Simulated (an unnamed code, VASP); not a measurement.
**KBr3 in VASP and in the unnamed code**

```xyz
4
Lattice="4.3040 0.0000 0.0000 0.0000 4.3040 0.0000 0.0000 0.0000 8.4408" Properties=species:S:1:pos:R:3 pbc="T T T"
K     0.0000    0.0000    0.0000
Br    2.1520    2.1520    0.0000
Br    0.0000    2.1520    4.2204
Br    2.1520    0.0000    4.2204
```

Change from the starting cell: species swapped into the SrPb3 type (P4/mmm, No. 123).

Alike in both runs: functional PBE; k mesh 10 × 10 × 10; occupations gaussian, width 0.1 eV; no spin polarisation.

The unnamed code relaxed the structure, and its values are those at the end. VASP's run is a single point on that final structure, the one shown.

|  | VASP | unnamed code |
| --- | --- | --- |
| version | VASP 6.6.1 | unnamed code |
| potentials or method | VASP PAW PBE potentials, release 64 (K_sv, Br) | scalar-relativistic, plane waves, PAW |
| plane-wave cutoff (eV) | 520 | 420 |
| valence electrons in the cell | 30 | 30 |

```csv
,VASP,unnamed code,unnamed code less VASP
gap on the k mesh at the Fermi level (eV),none,none,-
pressure (GPa),0.0,0.0,-0.03
```

A gap of «none» marks a metal or a gap that the smearing closes.

Cost of the runs:

|  | VASP | unnamed code |
| --- | --- | --- |
| wall time | not given | 9.3 min |
| run on | 1 core | 1 thread |
| processor | Intel Xeon 6975P-C (Granite Rapids) | Arm Neoverse V1 |
| launch command | `mpirun -np 1 vasp_std > vasp.out` | `dft run input.yaml --threads 1 --pin off --max-ram 2048MiB --backend cpu --events-out ev --progress --plain --runs-dir out` |

Each time is that of a single run on a host shared with other jobs, which can slow it. The unnamed code's time covers its whole relaxation, of 25 steps. The unnamed code was a development build.
